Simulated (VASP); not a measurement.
Input of a VASP 6.6.1 run:

Contents of INCAR:

```
PREC = Accurate
ENCUT = 600
EDIFF = 1E-7
ISMEAR = 0
SIGMA = 0.1
LREAL = False
LASPH = True
NELM = 120
ALGO = Normal
ISIF = 3
LWAVE = False
LCHARG = False
GGA = PE
IBRION = 2
NSW = 100
EDIFFG = -0.01
GGA_COMPAT = False
NELMIN = 4
```

File KPOINTS:

```
regular mesh
0
Gamma
  10 10 10
```

POSCAR

```
Mg2B3
1.0
    4.2952927650      0.0000000000      0.0000000000
    0.0000000000      4.2952927650      0.0000000000
    0.0000000000      0.0000000000      4.2952927650
Mg B
2 3
Direct
    0.5000000000      0.5000000000      0.5000000000
    0.0000000000      0.0000000000      0.0000000000
    0.0000000000      0.5000000000      0.5000000000
    0.5000000000      0.0000000000      0.5000000000
    0.5000000000      0.5000000000      0.0000000000
```

Potentials or basis: VASP PAW PBE potentials, release 64 (Mg, B).

Run with:

```bash
$ cat potpaw_PBE.64/Mg/POTCAR potpaw_PBE.64/B/POTCAR > POTCAR
$ mpirun -np 1 vasp_std > vasp.out
```

Problem. What does it give for the band gap on the k mesh?

Solution. Zero (an odd number of electrons rules out a gap without spin polarisation).

Final structure:
```
Mg B
1.0
     4.29529    0.00000    0.00000
     0.00000    4.29529    0.00000
     0.00000    0.00000    4.29529
Mg B
2 3
Direct
  0.50000 0.50000 0.50000
  0.00000 0.00000 0.00000
  0.00000 0.50000 0.50000
  0.50000 0.00000 0.50000
  0.50000 0.50000 0.00000
```

Caveat: the relaxation stopped at its first step, so nothing moved; an odd number of electrons without spin polarisation forces a metal; a magnetic or distorted state may lie lower.

Timing: the PBE cell relaxation behind this (5 atoms in its input) took 59 s on one MPI rank of Intel Xeon 8259CL. The host was shared with other jobs, which can slow a run.
